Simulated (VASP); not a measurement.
Write the native input for VASP 6.6.1 that does the following.

```yaml
Task: relaxation of cell and atoms
Functional: LDA
Potentials_or_basis: VASP PAW LDA potentials, release 64 (Os)
Cutoff: 600 eV
k_mesh: 20 × 20 × 20
Occupations: fermi-dirac, width 0.05 eV
Spin: no spin polarisation
Target_pressure: 380 GPa
Dipole_correction: no
Further_INCAR_settings: ALGO = Normal; EDIFF = 1e-07; IBRION = 2; EDIFFG = -0.005; NSW = 60; ISIF = 3
```

The structure of Os lies in POSCAR:

```
Os
1.0
    0.0000000000      1.6799886599      1.6799886599
    1.6799886599      0.0000000000      1.6799886599
    1.6799886599      1.6799886599      0.0000000000
Os
1
Direct
    0.0000000000      0.0000000000      0.0000000000
```

This isn't the form of Os at room conditions, which is hcp.

One way to write it, as run:

INCAR

```
ALGO     = Normal         # electronic algorithm
EDIFF    = 1E-7           # SCF threshold, eV
EDIFFG   = -0.005         # ionic threshold
ENCUT    = 600            # plane-wave cutoff, eV
GGA      = CA             # functional
GGA_COMPAT= False        
IBRION   = 2              # ionic algorithm
ISIF     = 3              # what is computed and relaxed
ISMEAR   = -1             # smearing method
LASPH    = True           # aspherical terms in the spheres
LCHARG   = False          # write CHGCAR
LREAL    = False          # projectors in reciprocal space
LWAVE    = False          # write WAVECAR
NELM     = 120            # most SCF steps
NELMIN   = 4            
NSW      = 60             # ionic steps
PREC     = Accurate       # precision mode
PSTRESS  = 3800.0       
SIGMA    = 0.05           # smearing width, eV
```

KPOINTS

```
k-points
0
Gamma
  20 20 20
```

Potentials or basis: VASP PAW LDA potentials, release 64 (Os).

Command:

```sh
$ cat potpaw_LDA.64/Os/POTCAR > POTCAR
$ mpirun -np 1 vasp_std > vasp.out
```

Results of the run:

```
Relaxed volume                                             : 9.58 Å³/atom
Relaxed cell                                               : a = 2.384 Å, b = 2.384 Å, c = 2.384 Å, α = 60.00°, β = 60.00°, γ = 60.00°
Space group after relaxing (to 0.1 Å)                      : Fm-3m (No. 225)
Energy change on relaxing (the run minimises the enthalpy) : -242.0 meV/atom
Ionic steps                                                : 4
Pressure after relaxing                                    : 380.0 GPa
Band gap on the k mesh                                     : zero (bands 4 and 5 overlap by 7.38 eV)
```

Caveat: the cell is relaxed towards a set pressure, so the run minimises the enthalpy, not the energy; spin-orbit coupling is left out, which moves the levels of the heavy elements.

Wall time 91 s on 1 thread of Intel Xeon 8481C (shared host), peak memory 0.15 GiB.
